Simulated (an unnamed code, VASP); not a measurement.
One calculation of Ni3H2, two programs

```xyz
5
Lattice="2.5754 0.0000 0.0000 -1.2877 2.2304 0.0000 0.0000 0.0000 6.3742" Properties=species:S:1:pos:R:3 pbc="T T T"
Ni    0.0000    0.0000    0.0000
Ni    0.0000    1.4869    4.2035
Ni    1.2877    0.7435    2.1707
H     0.0000    1.4869    1.1496
H     1.2877    0.7435    5.2246
```

Alike in both runs: task relaxation of cell and atoms; functional PBE; k mesh 18 × 18 × 6; occupations gaussian, width 0.1 eV; no spin polarisation.

|  | VASP | unnamed code |
| --- | --- | --- |
| version | VASP 6.6.1 | unnamed code |
| potentials or method | VASP PAW PBE potentials, release 64 (Ni, H) | scalar-relativistic, plane waves, PAW |
| plane-wave cutoff (eV) | 600 | 420 |
| valence electrons in the cell | 32 | 56 |

The unnamed code gave:

| Item | Value |
| --- | --- |
| gap on the k mesh at the Fermi level, each at its own relaxed structure (eV) | none |
| relaxed volume (Å³/atom) | 7.34 |
| relaxed length of the cell vector where the two differ most in proportion (Å) | 6.342 |

Estimate VASP's values.

gap on the k mesh at the Fermi level, each at its own relaxed structure (eV): none; relaxed volume (Å³/atom): 7.34; relaxed length of the cell vector where the two differ most in proportion (Å): 6.343.

A gap of «none» marks a metal or a gap that the smearing closes. VASP's potentials hold 32 valence electrons a cell and the unnamed code's 56, so a difference there can come from the potentials and not from the codes.

Cost of the runs:

|  | VASP | unnamed code |
| --- | --- | --- |
| wall time | not given | 126 s |
| run on | 1 core | 1 thread |
| processor | AMD EPYC 7R13 (Zen 3) | Intel Xeon Platinum 8259CL (Skylake/Cascade Lake) |
| launch command | `mpirun -np 1 vasp_std > vasp.out` | `dft run input.yaml --threads 1 --pin off --max-ram 2560MiB --backend cpu --events-out ev --progress --plain --runs-dir out` |

Each run was timed once on a host shared with other jobs, which can slow it. The unnamed code's time covers its whole relaxation, of 6 steps. The unnamed code was a development build.
